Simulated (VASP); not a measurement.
Input of a VASP 6.6.1 run:

File INCAR:

```
  PREC = Accurate
  ENCUT = 400
  EDIFF = 1E-6
  ISMEAR = -1
  SIGMA = 0.1
  LREAL = F
  LASPH = T
  NELM = 120
  ALGO = Normal
  ISIF = 2
  LWAVE = F
  LCHARG = F
  GGA = CA
  NBANDS = 34
  GGA_COMPAT = F
  NELMDL = -8
```

KPOINTS

```
regular mesh
0
Gamma
  5 5 3
```

Contents of POSCAR:

```
YRh
1.0
    3.4070000000      0.0000000000      0.0000000000
    0.0000000000      3.4070000000      0.0000000000
    0.0000000000      0.0000000000     10.8140000000
Y Rh
2 2
Direct
    0.5000000000      0.5000000000      0.1575272795
    0.5000000000      0.5000000000      0.4725818384
    0.0000000000      0.0000000000      0.0000000000
    0.0000000000      0.0000000000      0.3150545589
```

Potentials or basis: VASP PAW LDA potentials, release 64 (Y_sv, Rh_pv).

Command:

```bash
$ cat potpaw_LDA.64/Y_sv/POTCAR potpaw_LDA.64/Rh_pv/POTCAR > POTCAR
$ mpirun -np 1 vasp_std > vasp.out
```

(1) Predict the band gap on the k mesh.

(2) Predict the largest force.

## Answers

(1) zero (bands 26 and 27 overlap by 0.43 eV).

(2) 1.730 eV/Å.

Caveat: the k points lie up to 0.37 Å⁻¹ apart; there is no dipole correction, which matters where the two faces differ.

Cost: the LDA single point behind this (4 atoms in its input) needed 58 s (wall time) on one MPI rank of Intel Xeon (Emerald Rapids). The host was shared with other jobs.
